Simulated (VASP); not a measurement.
# Ag (Fd-3m) in VASP: a series of runs

The runs below take Ag through single point, with PBE.

Everything below comes from runs of VASP 6.6.1. Logs are shortened: lines on timing, memory, paths and dates and some standing lists are left out, and cuts for length are marked.

## 1. The cell of the first run

Symmetry: Fd-3m, No. 227, cubic system. Conventional cell: a = 6.133 Å, b = 6.133 Å, c = 6.133 Å, α = 90.00°, β = 90.00°, γ = 90.00°. Ag (site symmetry -43m) has 4 Ag at 2.66 Å within 3.5 Å.

This isn't the form of Ag at room conditions, which is fcc.

## 2. Single point, PBE (28.83 Å³/atom)

INCAR reads:

```
SYSTEM = Ag
ALGO = Normal
EDIFF = 1E-7
ENCUT = 520
GGA = PE
ISIF = 2
ISMEAR = -1
LASPH = .True.
LCHARG = .False.
LREAL = .False.
LWAVE = .False.
NBANDS = 18
NELM = 100
PREC = Accurate
SIGMA = 0.05
```

KPOINTS reads:

```
k-points
0
Gamma
  11 11 11
  0 0 0
```

POSCAR reads:

```
Ag
1.0
    0.0000000000      3.0663487248      3.0663487248
    3.0663487248      0.0000000000      3.0663487248
    3.0663487248      3.0663487248      0.0000000000
Ag
2
Direct
    0.0000000000      0.0000000000      0.0000000000
    0.2500000000      0.2500000000      0.2500000000
```

Potentials or basis: VASP PAW PBE potentials, release 64 (Ag).

Launch:

```
cat potpaw_PBE.64/Ag/POTCAR > POTCAR
mpirun -np 1 vasp_std > vasp.out
```

OUTCAR:

```text
SYSTEM = Ag
   EDIFF = 1E-7
   ENCUT = 520
   GGA = PE
   ISIF = 2
   ISMEAR = -1
   LASPH = .True.
   LREAL = .False.
   NELM = 100
   PREC = Accurate

 ion  position               nearest neighbor table
   1  0.000  0.000  0.000-   2 2.66   2 2.66   2 2.66   2 2.66
   2  0.250  0.250  0.250-   1 2.66   1 2.66   1 2.66   1 2.66

  LATTYP: Found a face centered cubic cell.
 ALAT       =     6.1326974496

  Lattice vectors:

 A1 = (   0.0000000000,   3.0663487248,   3.0663487248)
 A2 = (   3.0663487248,   0.0000000000,   3.0663487248)
 A3 = (   3.0663487248,   3.0663487248,   0.0000000000)

Analysis of symmetry for initial positions (statically):
=====================================================================
 Subroutine PRICEL returns:
 Original cell was already a primitive cell.

 Routine SETGRP: Setting up the symmetry group for a
 face centered cubic supercell.

 Subroutine GETGRP returns: Found 48 space group operations
 (whereof 24 operations were pure point group operations)
 out of a pool of 48 trial point group operations.

The static configuration has the point symmetry T_d .
 The point group associated with its full space group is O_h .

Analysis of symmetry for dynamics (positions and initial velocities):
=====================================================================
 Subroutine PRICEL returns:
 Original cell was already a primitive cell.

 Routine SETGRP: Setting up the symmetry group for a
 face centered cubic supercell.

 Subroutine GETGRP returns: Found 48 space group operations
 (whereof 24 operations were pure point group operations)
 out of a pool of 48 trial point group operations.

The dynamic configuration has the point symmetry T_d .
 The point group associated with its full space group is O_h .

 Subroutine INISYM returns: Found 48 space group operations
 (whereof 24 operations are pure point group operations),
 and found     1 'primitive' translations

----------------------------------------------------------------------------------------

                                     Primitive cell

  volume of cell :      57.6627

  direct lattice vectors                    reciprocal lattice vectors
     0.000000000  3.066348725  3.066348725    -0.163060384  0.163060384  0.163060384
     3.066348725  0.000000000  3.066348725     0.163060384 -0.163060384  0.163060384
     3.066348725  3.066348725  0.000000000     0.163060384  0.163060384 -0.163060384
[... 69 lines left out ...]
   dimension x,y,z NGX =    32 NGY =   32 NGZ =   32
   dimension x,y,z NGXF=    64 NGYF=   64 NGZF=   64
   ions per type =               2
   NGX,Y,Z   is equivalent  to a cutoff of  12.27, 12.27, 12.27 a.u.
   NGXF,Y,Z  is equivalent  to a cutoff of  24.54, 24.54, 24.54 a.u.
 SYSTEM =  Ag
   PREC   = accura    normal or accurate (medium, high low for compatibility)
   ISTART =      0    job   : 0-new  1-cont  2-samecut
   ICHARG =      2    charge: 1-file 2-atom 10-const
   ISPIN  =      1    spin polarized calculation?
   LNONCOLLINEAR =      F non collinear calculations
   LSORBIT =      F    spin-orbit coupling
   LASPH  =      T    aspherical Exc in radial PAW
   ENCUT  =  520.0 eV  38.22 Ry    6.18 a.u.   8.06  8.06  8.06*2*pi/ulx,y,z
   NELM   =    100;   NELMIN=  2; NELMDL= -5     # of ELM steps
   EDIFF  = 0.1E-06   stopping-criterion for ELM
   LREAL  =      F    real-space projection
   EDIFFG = 0.1E-05   stopping-criterion for IOM
   NSW    =      0    number of steps for IOM
   IBRION =     -1    ionic relax: 0-MD 1-quasi-New 2-CG
   NFREE  =      0    steps in history (QN), initial steepest desc. (CG)
   ISIF   =      2    stress and relaxation
   ISYM   =      2    0-nonsym 1-usesym 2-fastsym
   POTIM  = 0.5000    time-step for ionic-motion
   TEBEG  =    0.0;   TEEND  =   0.0 temperature during run
   PSTRESS=    0.0 pullay stress
   NELECT =      22.0000    total number of electrons
   NUPDOWN=      -1.0000    fix difference up-down
   EMIN   =  10.00;   EMAX   =-10.00  energy-range for DOS
   EFERMI =   0.00;   METHOD = LEGACY
   ISMEAR =    -1;   SIGMA  =   0.05  broadening in eV -4-tet -1-fermi 0-gaus
   EFERMI_NEDOS =   21; number of points for ismear=-14 and -15
   IALGO  =     38    algorithm
   IMIX   =      4    mixing-type and parameters
     AMIX     =   0.40;   BMIX     =  1.00
     AMIX_MAG =   1.60;   BMIX_MAG =  1.00
  volume/ion in A,a.u.               =      28.83       194.56
  Fermi-wavevector in a.u.,A,eV,Ry     =   1.187365  2.243794 19.181973  1.409835
  Thomas-Fermi vector in A             =   2.323518
   LORBIT       =      0    0 simple, 1 ext, 2 COOP (PROOUT), +10 PAW based schemes
   GGA     = PE    functional components
[... 5 lines left out ...]
 non-spin polarized calculation
  energy-cutoff  :      520.00
  volume of cell :       57.66
 maximum number of plane-waves:      1576
   NGX = 17   NGY = 17   NGZ = 17

 number of electron      22.0000010 magnetization

 Free energy of the ion-electron system (eV)
  ---------------------------------------------------
  ext. energy  EPLUGINS =         0.00000000
  ---------------------------------------------------
  free energy    TOTEN  =        -3.86859307 eV

  energy without entropy =       -3.86522046  energy(sigma->0) =       -3.86690677

 E-fermi :   2.9850     XC(G=0):  -9.0366

 val. band max:        2.8683254320   @ k =   0.4545   0.0000   0.0000
 cond. band min:       3.0927532448   @ k =  -0.2727   0.4545   0.1818
 fundamental gap:      0.2244278129
 Fermi energy:         2.9850384861

 k-point     1 :       0.0000    0.0000    0.0000
  band No.  band energies     occupation
      1      -1.8656      2.00000
      2      -1.6358      2.00000
      3      -1.6358      2.00000
      4      -1.6308      2.00000
      5      -1.6308      2.00000
      6      -1.6308      2.00000
[... 481 lines left out ...]
      5      -1.1964      2.00000
      6      -1.1713      2.00000
[... 10 lines left out ...]
     17      13.6797      0.00000
     18      13.8391      0.00000

 [... further k-points ...]
[... 5 lines left out ...]
  --------------------------------------------------------------------------------------
  -------------------------------------------------------------------------------------
  Total        0.4801385      0.4801385      0.4801385      0.0000000     -0.0000000      0.0000000
  in kB       13.3408199     13.3408199     13.3408199      0.0000000     -0.0000000      0.0000000
  external PRESSURE =      13.3408199 kB  Pullay stress =       0.0000000 kB

 VOLUME and BASIS-vectors are now :
 -----------------------------------------------------------------------------
  energy-cutoff  :      520.00
  volume of cell :       57.66
      direct lattice vectors                 reciprocal lattice vectors
     0.000000000  3.066348725  3.066348725    -0.163060384  0.163060384  0.163060384
     3.066348725  0.000000000  3.066348725     0.163060384 -0.163060384  0.163060384
     3.066348725  3.066348725  0.000000000     0.163060384  0.163060384 -0.163060384

 POSITION                                       TOTAL-FORCE (eV/Angst)
 -----------------------------------------------------------------------------------
      0.00000      0.00000      0.00000         0.000000      0.000000      0.000000
      1.53317      1.53317      1.53317        -0.000000     -0.000000     -0.000000
 -----------------------------------------------------------------------------------
    total drift:                               -0.000000      0.000000      0.000000

  FREE ENERGIE OF THE ION-ELECTRON SYSTEM (eV)
  ---------------------------------------------------
  free  energy   TOTEN  =        -3.8685930711 eV

  energy  without entropy=       -3.8652204627  energy(sigma->0) =       -3.86690677
```

OSZICAR:

```text
N       E                     dE             d eps       ncg     rms          rms(c)
DAV:   1     0.118758132569E+03    0.11876E+03   -0.10705E+04  2040   0.110E+03
DAV:   2    -0.215184390318E+01   -0.12091E+03   -0.11396E+03  2086   0.239E+02
DAV:   3    -0.407144382779E+01   -0.19196E+01   -0.19146E+01  2350   0.344E+01
DAV:   4    -0.408056589265E+01   -0.91221E-02   -0.91214E-02  2246   0.229E+00
DAV:   5    -0.408070681846E+01   -0.14093E-03   -0.14092E-03  2250   0.304E-01    0.453E+00
DAV:   6    -0.387590898427E+01    0.20480E+00   -0.71580E-01  2204   0.775E+00    0.331E+00
DAV:   7    -0.387084963250E+01    0.50594E-02   -0.63166E-03  2160   0.622E-01    0.187E+00
DAV:   8    -0.386856388947E+01    0.22857E-02   -0.91789E-04  2194   0.233E-01    0.241E-02
DAV:   9    -0.386858645111E+01   -0.22562E-04   -0.19543E-05  2348   0.317E-02    0.107E-02
DAV:  10    -0.386859308293E+01   -0.66318E-05   -0.48624E-06  2262   0.165E-02    0.767E-04
DAV:  11    -0.386859307110E+01    0.11833E-07   -0.38635E-08  1880   0.139E-03
   1 F= -.38685931E+01 E0= -.38669068E+01  d E =-.337261E-02
```

stdout:

```text
POSCAR found type information on POSCAR Ag
 POSCAR found :  1 types and       2 ions
 scaLAPACK will be used
 LDA part: xc-table for (Slater+PW92), standard interpolation
 POSCAR, INCAR and KPOINTS ok, starting setup
 FFT: planning ... GRIDC
 FFT: planning ... GRID_SOFT
 FFT: planning ... GRID
 WAVECAR not read
 entering main loop
```

Run time: 38 s. Hardware: 1 thread of Intel Xeon 8259CL, shared host; peak memory 0.2 GiB.

What came out:

```
Free energy            : -3.8686 eV
Pressure               : 1.3 GPa
Band gap on the k mesh : zero (bands 11 and 12 overlap by 0.64 eV)
```

Levels at points of the mesh, in eV from the Fermi level:
```tsv
k point	band 9	band 10	band 11	band 12	band 13	band 14
(0.00, 0.00, 0.00)	-3.29	-2.69	-2.69	8.69	8.69	8.69
```

## 3. Single point, PBE (29.43 Å³/atom)

This run uses another cell than the first one, of 29.43 Å³/atom.

INCAR reads:

```
SYSTEM = Ag
  PREC = Accurate
  ENCUT = 520
  EDIFF = 1E-6
  ISMEAR = -1
  SIGMA = 0.05
  LREAL = .FALSE.
  LASPH = .TRUE.
  NELM = 100
  ALGO = Normal
  ISIF = 2
  LWAVE = .FALSE.
  LCHARG = .TRUE.
  GGA = PE
  LELF = .TRUE.
  LVHAR = .TRUE.
  NBANDS = 18
```

KPOINTS reads:

```
Automatic mesh
0
G
  11 11 11
  0 0 0
```

POSCAR reads:

```
Ag
1.0
    0.0000000000      3.0874966256      3.0874966256
    3.0874966256      0.0000000000      3.0874966256
    3.0874966256      3.0874966256      0.0000000000
Ag
2
Direct
    0.0000000000      0.0000000000      0.0000000000
    0.2500000000      0.2500000000      0.2500000000
```

Potentials or basis: VASP PAW PBE potentials, release 64 (Ag).

Launch:

```
cat potpaw_PBE.64/Ag/POTCAR > POTCAR
mpirun -np 1 vasp_std > vasp.out
```

Wall time 41 s (1 thread of Intel Xeon 8259CL, shared host); peak memory 0.2 GiB.

Results (log left out):

```
Free energy            : -3.8761 eV
Pressure               : 0.6 GPa
Band gap on the k mesh : zero (bands 11 and 12 overlap by 0.59 eV)
```

Levels at points of the mesh, in eV from the Fermi level:
| k point | band 9 | band 10 | band 11 | band 12 | band 13 | band 14 |
| --- | --- | --- | --- | --- | --- | --- |
| (0.00, 0.00, 0.00) | -3.27 | -2.70 | -2.70 | 8.55 | 8.55 | 8.55 |
